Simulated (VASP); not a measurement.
# Ag (Fm-3m) in VASP: single point with PBEsol

Aim: the single point of Ag with PBEsol.

Program: VASP 6.6.1. These are calculated values, not measurements. Logs are shortened: lines on timing, memory, paths and dates and some standing lists are left out, and cuts for length are marked.

### Step 1. The cell of the first run

It takes space group Fm-3m (No. 225, cubic). The conventional cell has a = 4.054 Å, b = 4.054 Å, c = 4.054 Å, α = 90.00°, β = 90.00°, γ = 90.00°. Within 3.8 Å of Ag (site symmetry m-3m) lie 12 Ag at 2.87 Å.

### Step 2. Single point, PBEsol

INCAR

```
SYSTEM = Ag
PREC = Accurate
ENCUT = 500
EDIFF = 1E-6
ISMEAR = 0
SIGMA = 0.1
LREAL = .False.
LASPH = .True.
NELM = 120
ALGO = Normal
ISIF = 2
LWAVE = .False.
LCHARG = .False.
GGA = PS
NBANDS = 12
GGA_COMPAT = .False.
```

KPOINTS

```
Automatic mesh
0
Gamma
  18 18 18
  0 0 0
```

POSCAR

```
Ag
1.0
    0.0000000000      2.0272056257      2.0272056257
    2.0272056257      0.0000000000      2.0272056257
    2.0272056257      2.0272056257      0.0000000000
Ag
1
Direct
    0.0000000000      0.0000000000      0.0000000000
```

Potentials or basis: VASP PAW PBE potentials, release 64 (Ag).

The run is started by

```
> cat potpaw_PBE.64/Ag/POTCAR > POTCAR
> mpirun -np 1 vasp_std > vasp.out
```

OUTCAR:

```text
SYSTEM = Ag
   PREC = Accurate
   ENCUT = 500
   EDIFF = 1E-6
   ISMEAR = 0
   LREAL = .False.
   LASPH = .True.
   NELM = 120
   ISIF = 2
   GGA = PS

 ion  position               nearest neighbor table
   1  0.000  0.000  0.000-

  LATTYP: Found a face centered cubic cell.
 ALAT       =     4.0544112514

  Lattice vectors:

 A1 = (   0.0000000000,   2.0272056257,   2.0272056257)
 A2 = (   2.0272056257,   0.0000000000,   2.0272056257)
 A3 = (   2.0272056257,   2.0272056257,   0.0000000000)

Analysis of symmetry for initial positions (statically):
=====================================================================
 Subroutine PRICEL returns:
 Original cell was already a primitive cell.

 Routine SETGRP: Setting up the symmetry group for a
 face centered cubic supercell.

 Subroutine GETGRP returns: Found 48 space group operations
 (whereof 48 operations were pure point group operations)
 out of a pool of 48 trial point group operations.

The static configuration has the point symmetry O_h .

Analysis of symmetry for dynamics (positions and initial velocities):
=====================================================================
 Subroutine PRICEL returns:
 Original cell was already a primitive cell.

 Routine SETGRP: Setting up the symmetry group for a
 face centered cubic supercell.

 Subroutine GETGRP returns: Found 48 space group operations
 (whereof 48 operations were pure point group operations)
 out of a pool of 48 trial point group operations.

The dynamic configuration has the point symmetry O_h .

 Subroutine INISYM returns: Found 48 space group operations
 (whereof 48 operations are pure point group operations),
 and found     1 'primitive' translations

----------------------------------------------------------------------------------------

                                     Primitive cell

  volume of cell :      16.6619

  direct lattice vectors                    reciprocal lattice vectors
     0.000000000  2.027205626  2.027205626    -0.246644935  0.246644935  0.246644935
     2.027205626  0.000000000  2.027205626     0.246644935 -0.246644935  0.246644935
     2.027205626  2.027205626  0.000000000     0.246644935  0.246644935 -0.246644935

  length of vectors
     2.866901690  2.866901690  2.866901690     0.427201559  0.427201559  0.427201559

  position of ions in fractional coordinates (direct lattice)
     0.000000000  0.000000000  0.000000000

  ion indices of the primitive-cell ions
   primitive index   ion index
                 1           1

----------------------------------------------------------------------------------------

 KPOINTS: Automatic mesh

Automatic generation of k-mesh.
 Grid dimensions read from file:
 generate k-points for:   18   18   18

 Generating k-lattice:

  Cartesian coordinates                     Fractional coordinates (reciprocal lattice)
    -0.013702496  0.013702496  0.013702496     0.055555556  0.000000000  0.000000000
     0.013702496 -0.013702496  0.013702496     0.000000000  0.055555556  0.000000000
     0.013702496  0.013702496 -0.013702496     0.000000000  0.000000000  0.055555556

  Length of vectors
     0.023733420  0.023733420  0.023733420

  Shift w.r.t. Gamma in fractional coordinates (k-lattice)
     0.000000000  0.000000000  0.000000000

 Subroutine IBZKPT returns following result:
 ===========================================

 Found    195 irreducible k-points:

 Following reciprocal coordinates:
            Coordinates               Weight
  0.000000  0.000000  0.000000      1.000000
  0.055556  0.000000  0.000000      8.000000
  0.111111  0.000000  0.000000      8.000000
  0.166667  0.000000  0.000000      8.000000
  0.222222  0.000000  0.000000      8.000000
  0.277778  0.000000  0.000000      8.000000
[... 16 lines left out ...]
 -0.277778  0.055556  0.000000     24.000000
 -0.222222  0.055556  0.000000     24.000000
 [... further k-points ...]
   k-points           NKPTS =    195   k-points in BZ     NKDIM =    195   number of bands    NBANDS=     12
   number of dos      NEDOS =    301   number of ions     NIONS =      1
   total plane-waves  NPLWV =  13824
   dimension x,y,z NGX =    24 NGY =   24 NGZ =   24
   dimension x,y,z NGXF=    48 NGYF=   48 NGZF=   48
   ions per type =               1
   NGX,Y,Z   is equivalent  to a cutoff of  13.92, 13.92, 13.92 a.u.
   NGXF,Y,Z  is equivalent  to a cutoff of  27.83, 27.83, 27.83 a.u.
 SYSTEM =  Ag
   PREC   = accura    normal or accurate (medium, high low for compatibility)
   ISTART =      0    job   : 0-new  1-cont  2-samecut
   ICHARG =      2    charge: 1-file 2-atom 10-const
   ISPIN  =      1    spin polarized calculation?
   LNONCOLLINEAR =      F non collinear calculations
   LSORBIT =      F    spin-orbit coupling
   LASPH  =      T    aspherical Exc in radial PAW
   ENCUT  =  500.0 eV  36.75 Ry    6.06 a.u.   5.23  5.23  5.23*2*pi/ulx,y,z
   NELM   =    120;   NELMIN=  2; NELMDL= -5     # of ELM steps
   EDIFF  = 0.1E-05   stopping-criterion for ELM
   LREAL  =      F    real-space projection
   EDIFFG = 0.1E-04   stopping-criterion for IOM
   NSW    =      0    number of steps for IOM
   IBRION =     -1    ionic relax: 0-MD 1-quasi-New 2-CG
   NFREE  =      0    steps in history (QN), initial steepest desc. (CG)
   ISIF   =      2    stress and relaxation
   ISYM   =      2    0-nonsym 1-usesym 2-fastsym
   POTIM  = 0.5000    time-step for ionic-motion
   TEBEG  =    0.0;   TEEND  =   0.0 temperature during run
   PSTRESS=    0.0 pullay stress
   NELECT =      11.0000    total number of electrons
   NUPDOWN=      -1.0000    fix difference up-down
   EMIN   =  10.00;   EMAX   =-10.00  energy-range for DOS
   EFERMI =   0.00;   METHOD = LEGACY
   ISMEAR =     0;   SIGMA  =   0.10  broadening in eV -4-tet -1-fermi 0-gaus
   EFERMI_NEDOS =   21; number of points for ismear=-14 and -15
   IALGO  =     38    algorithm
   IMIX   =      4    mixing-type and parameters
     AMIX     =   0.40;   BMIX     =  1.00
     AMIX_MAG =   1.60;   BMIX_MAG =  1.00
  volume/ion in A,a.u.               =      16.66       112.44
  Fermi-wavevector in a.u.,A,eV,Ry     =   1.425491  2.693788 27.647387  2.032026
  Thomas-Fermi vector in A             =   2.545870
   LORBIT       =      0    0 simple, 1 ext, 2 COOP (PROOUT), +10 PAW based schemes
   GGA     = PS    functional components
   LHFCALC =     F    Hartree Fock is set to
   AEXX    =    0.0000 exact exchange contribution
   IVDW    =     0    specifies the selected vdW correction
   LEPSILON=     F    determine dielectric tensor
   LRPA    =     F    only Hartree local field effects (RPA)
 non-spin polarized calculation
 Gauss-broadening in eV      SIGMA  =   0.10
  energy-cutoff  :      500.00
  volume of cell :       16.66
 maximum number of plane-waves:       444
 NGX is ok and might be reduce to    24

 number of electron      11.0000001 magnetization

 Free energy of the ion-electron system (eV)
  ---------------------------------------------------
  ext. energy  EPLUGINS =         0.00000000
  ---------------------------------------------------
  free energy    TOTEN  =        -3.31208484 eV

  energy without entropy =       -3.31111517  energy(sigma->0) =       -3.31160001

 E-fermi :   8.5070     XC(G=0): -12.5500

 val. band max:        8.4633280590   @ k =   0.5000   0.1667   0.0556
 cond. band min:       8.6539069451   @ k =   0.5000   0.3333   0.1111
 fundamental gap:      0.1905788862
 Fermi energy:         8.5069670939

 k-point     1 :       0.0000    0.0000    0.0000
  band No.  band energies     occupation
      1       0.5532      2.00000
      2       3.7017      2.00000
      3       3.7017      2.00000
      4       3.7017      2.00000
      5       4.7921      2.00000
      6       4.7921      2.00000
      7      24.5893      0.00000
      8      28.2986      0.00000
      9      28.2986      0.00000
     10      28.2986      0.00000
     11      33.1766      0.00000
     12      34.4570      0.00000

 k-point     2 :       0.0556    0.0000    0.0000
  band No.  band energies     occupation
      1       0.6518      2.00000
      2       3.6775      2.00000
      3       3.7299      2.00000
      4       3.7299      2.00000
      5       4.7809      2.00000
      6       4.7809      2.00000
      7      24.6204      0.00000
      8      27.4584      0.00000
      9      28.3473      0.00000
     10      28.3473      0.00000
     11      33.3424      0.00000
     12      34.3256      0.00000

 k-point     3 :       0.1111    0.0000    0.0000
  band No.  band energies     occupation
      1       0.9372      2.00000
      2       3.6203      2.00000
      3       3.8033      2.00000
      4       3.8033      2.00000
      5       4.7587      2.00000
      6       4.7587      2.00000
      7      24.4322      0.00000
      8      26.0146      0.00000
      9      28.4694      0.00000
     10      28.4694      0.00000
     11      32.4923      0.00000
     12      33.8829      0.00000
[... 286 lines left out ...]
 k-point    23 :      -0.2778    0.0556    0.0000
  band No.  band energies     occupation
      1       2.1902      2.00000
      2       3.8377      2.00000
      3       3.9048      2.00000
      4       4.2905      2.00000
      5       4.9385      2.00000
      6       5.4393      2.00000
      7      18.1042      0.00000
      8      24.5630      0.00000
      9      26.8394      0.00000
     10      29.3401      0.00000
     11      31.0238      0.00000
     12      31.2743      0.00000

 k-point    24 :      -0.2222    0.0556    0.0000
  band No.  band energies     occupation
      1       2.0150      2.00000
      2       3.6850      2.00000
      3       3.9582      2.00000
      4       3.9676      2.00000
      5       4.7385      2.00000
      6       5.1174      2.00000
      7      20.2623      0.00000
      8      24.8848      0.00000
      9      27.3846      0.00000
     10      30.0302      0.00000
     11      30.5002      0.00000
     12      31.5478      0.00000

 [... further k-points ...]
[... 5 lines left out ...]
  --------------------------------------------------------------------------------------
  -------------------------------------------------------------------------------------
  Total       -0.0188245     -0.0188245     -0.0188245     -0.0000000     -0.0000000      0.0000000
  in kB       -1.8101374     -1.8101374     -1.8101374     -0.0000000     -0.0000000      0.0000000
  external PRESSURE =      -1.8101374 kB  Pullay stress =       0.0000000 kB

 VOLUME and BASIS-vectors are now :
 -----------------------------------------------------------------------------
  energy-cutoff  :      500.00
  volume of cell :       16.66
      direct lattice vectors                 reciprocal lattice vectors
     0.000000000  2.027205626  2.027205626    -0.246644935  0.246644935  0.246644935
     2.027205626  0.000000000  2.027205626     0.246644935 -0.246644935  0.246644935
     2.027205626  2.027205626  0.000000000     0.246644935  0.246644935 -0.246644935

 POSITION                                       TOTAL-FORCE (eV/Angst)
 -----------------------------------------------------------------------------------
      0.00000      0.00000      0.00000         0.000000      0.000000      0.000000
 -----------------------------------------------------------------------------------
    total drift:                               -0.000000      0.000000      0.000000

  FREE ENERGIE OF THE ION-ELECTRON SYSTEM (eV)
  ---------------------------------------------------
  free  energy   TOTEN  =        -3.3120848416 eV

  energy  without entropy=       -3.3111151704  energy(sigma->0) =       -3.31160001
```

Wall time 16 s (1 thread of Intel Xeon 8481C, shared host); peak memory 0.17 GiB.

What came out:

| Item | Value |
| --- | --- |
| Free energy | -3.3121 eV |
| Pressure | -0.2 GPa |
| Band gap on the k mesh | zero (an odd number of electrons rules out a gap without spin polarisation) |

Caveat: the PAW data sets were made with another functional, which shifts forces and pressure a little.

The gap in the log of VASP goes by the Fermi energy; the results here count the filled bands.